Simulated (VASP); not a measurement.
Input of a VASP 6.6.1 run:

INCAR

```
SYSTEM = Nb
ALGO = Fast ; EDIFF = 1E-6
EDIFFG = -0.04 ; ENCUT = 600
GGA = PS ; IBRION = 2
ISIF = 3 ; ISMEAR = 0
LASPH = .True. ; LCHARG = .False.
LREAL = .False. ; LWAVE = .False.
NELM = 80 ; NSW = 90
PREC = Accurate ; SIGMA = 0.1
```

KPOINTS

```
k-points
0
Gamma
  4 4 4
  0 0 0
```

POSCAR

```
Nb
1.0
    5.2900020448      0.0000000000      0.0000000000
    0.0000000000      5.2900020448      0.0000000000
    0.0000000000      0.0000000000      5.2900020448
Nb
8
Direct
    0.5000000000      0.5000000000      0.5000000000
    0.0000000000      0.0000000000      0.0000000000
    0.2500000000      0.0000000000      0.5000000000
    0.5000000000      0.2500000000      0.0000000000
    0.5000000000      0.7500000000      0.0000000000
    0.7500000000      0.0000000000      0.5000000000
    0.0000000000      0.5000000000      0.7500000000
    0.0000000000      0.5000000000      0.2500000000
```

Potentials or basis: VASP PAW PBE potentials, release 64 (Nb_sv).

Run with:

```sh
$ cat potpaw_PBE.64/Nb_sv/POTCAR > POTCAR
$ mpirun -np 1 vasp_std > vasp.out
```

Task: Predict the band gap on the k mesh.

Result: Zero (bands 52 and 53 overlap by 0.36 eV).

Task: Predict the space group after relaxing (to 0.1 Å).

Result: Pm-3n (No. 223).

Task: Predict the relaxed volume.

Result: 17.91 Å³/atom.

Task: Predict the relaxed cell.

Result: a = 5.233 Å, b = 5.233 Å, c = 5.233 Å, α = 90.00°, β = 90.00°, γ = 90.00°.

Final structure:
```
CELL_PARAMETERS angstrom
5.23251 0.00000 0.00000
0.00000 5.23251 0.00000
0.00000 0.00000 5.23251
ATOMIC_POSITIONS crystal
Nb 0.50000 0.50000 0.50000
Nb 0.00000 0.00000 0.00000
Nb 0.25000 0.00000 0.50000
Nb 0.50000 0.25000 0.00000
Nb 0.50000 0.75000 0.00000
Nb 0.75000 0.00000 0.50000
Nb 0.00000 0.50000 0.75000
Nb 0.00000 0.50000 0.25000
```

Caveat: the PAW data sets were made with another functional, which shifts forces and pressure a little.

Timing: the PBEsol cell relaxation behind this (8 atoms in its input) took 7.1 min of wall time on one MPI rank of Intel Xeon 6975P-C (Granite Rapids). The host was shared with other jobs.
